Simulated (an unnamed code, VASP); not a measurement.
## F in VASP and in the unnamed code

INCAR

```
SYSTEM = F
ALGO = Normal ; EDIFF = 1E-6
ENCUT = 1350 ; GGA = PE
GGA_COMPAT = .FALSE. ; ISIF = 2
ISMEAR = 0 ; IVDW = 12
LASPH = .TRUE. ; LCHARG = .TRUE.
LELF = .TRUE. ; LREAL = .FALSE.
LVHAR = .TRUE. ; LWAVE = .FALSE.
NBANDS = 22 ; NELM = 120
PREC = Accurate ; SIGMA = 0.05
```

The input KPOINTS:

```
k-points
0
G
  8 8 4
  0 0 0
```

POSCAR

```
F
1.0
    2.8460543891     -1.8089375016      0.3003524708
    2.8460543891      1.8089375016      0.3003524708
   -0.8442686830      0.0000000000      6.8137167082
F
4
Direct
    0.9138648456      0.5855481450      0.0939279973
    0.4144518550      0.0861351544      0.4060720027
    0.0861351544      0.4144518550      0.9060720027
    0.5855481450      0.9138648456      0.5939279973
```

Input for the unnamed code:

```yaml
crystal:
  lattice:
    - [2.8460543891, -1.8089375016, 0.3003524708]
    - [2.8460543891, 1.8089375016, 0.3003524708]
    - [-0.844268683, 0.0, 6.8137167082]
  atoms:
    - { symbol: F, position: [0.9138648456, 0.585548145, 0.0939279973] }
    - { symbol: F, position: [0.414451855, 0.0861351544, 0.4060720027] }
    - { symbol: F, position: [0.0861351544, 0.414451855, 0.9060720027] }
    - { symbol: F, position: [0.585548145, 0.9138648456, 0.5939279973] }
basis:
  ecutwfc: 520.0
kpoints:
  mp_grid: { grid: [8, 8, 4] }
hamiltonian:
  xc: pbe
  dispersion: d3bj
scf:
  occupations: { method: gaussian, width: 0.05 }
output:
  forces: true
  stress: true
  eigenvalues: true
```

Change from the starting cell: volume 17.769 Å^3 an atom, stretch along a over the lengths across it, relative to the relaxed cell 1.0000.

Alike in both runs: task single point; functional PBE; dispersion D3(BJ); k mesh 8 × 8 × 4; occupations gaussian, width 0.05 eV; no spin polarisation.

|  | VASP | unnamed code |
| --- | --- | --- |
| version | VASP 6.6.1 | unnamed code |
| potentials or method | VASP PAW PBE potentials, release 64 (F_h) | scalar-relativistic, plane waves, PAW |
| plane-wave cutoff (eV) | 1350 | 520 |
| valence electrons in the cell | 28 | 28 |

```csv
,VASP,unnamed code,unnamed code less VASP
gap on the k mesh at the Fermi level (eV),2.88,2.88,+0.006
least direct gap on the mesh (eV),2.88,2.88,+0.006
pressure (GPa),-1.6,-1.1,+0.51
"traceless stress, the component that is largest in VASP (GPa)",-1.38,-1.45,-0.070
rms of the force components (eV/Å),0.264,0.265,+0.0011
```

Atom by atom the forces differ by 0.001 eV/Å (rms over components).

Cost of the runs:

|  | VASP | unnamed code |
| --- | --- | --- |
| wall time | not given | 4.6 s |
| run on | 1 core | 1 thread |
| processor | Intel Xeon Platinum 8259CL (Skylake/Cascade Lake) | Arm Neoverse V2 |
| launch command | `mpirun -np 1 vasp_std > vasp.out` | `dft run input.yaml --threads 1 --pin off --max-ram 2048MiB --backend cpu --events-out ev --progress --plain --runs-dir out` |

Each run was timed once on a shared host, so it is rough. A run may also have computed things that aren't shown. The unnamed code was a development build.
